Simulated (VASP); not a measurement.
BiSe:

```xyz
2
Lattice="0.0000 3.0813 3.0813 3.0813 0.0000 3.0813 3.0813 3.0813 0.0000" Properties=species:S:1:pos:R:3 pbc="T T T"
Bi    0.0000    0.0000    0.0000
Se    3.0813    3.0813    3.0813
```

| Property | Result |
| --- | --- |
| Program | VASP 6.6.1 |
| Task | relaxation of cell and atoms |
| Functional | LDA |
| Potentials or basis | VASP PAW LDA potentials, release 64 (Bi_d, Se) |
| Cutoff | 600 eV |
| k mesh | 12 × 12 × 12 |
| Occupations | gaussian, width 0.1 eV |
| Spin | no spin polarisation |

At the start: pressure -4.0 GPa; volume 29.25 Å³/atom.

Task: Where does the relaxation end?

Result: Over 3 steps the energy falls by 26.3 meV/atom and the volume is 27.29 Å³/atom (-6.7 %); space group Fm-3m (No. 225, to 0.1 Å) before and after.

The path:
| step | energy change (eV) | largest force (eV/Å) | pressure (GPa) | volume (Å³) |
| --- | --- | --- | --- | --- |
| 1 | 0.0000 | 0.0000 | -4.01 | 58.51 |
| 2 | -0.0355 | 0.0000 | 2.79 | 52.53 |
| 3 | -0.0526 | 0.0000 | 0.01 | 54.57 |

Final structure:
```yaml
crystal:
  lattice:
    - [0.00000, 3.01058, 3.01058]
    - [3.01058, 0.00000, 3.01058]
    - [3.01058, 3.01058, 0.00000]
  atoms:
    - { symbol: Bi, position: [0.00000, 0.00000, 0.00000] }
    - { symbol: Se, position: [0.50000, 0.50000, 0.50000] }
```

Timing: the LDA cell relaxation behind this (2 atoms in its input) took 2 min of wall time on one MPI rank of AMD EPYC 9R45 (Zen 5). Command: `mpirun -np 1 vasp_std > vasp.out`. The host was shared, so the time is rough.
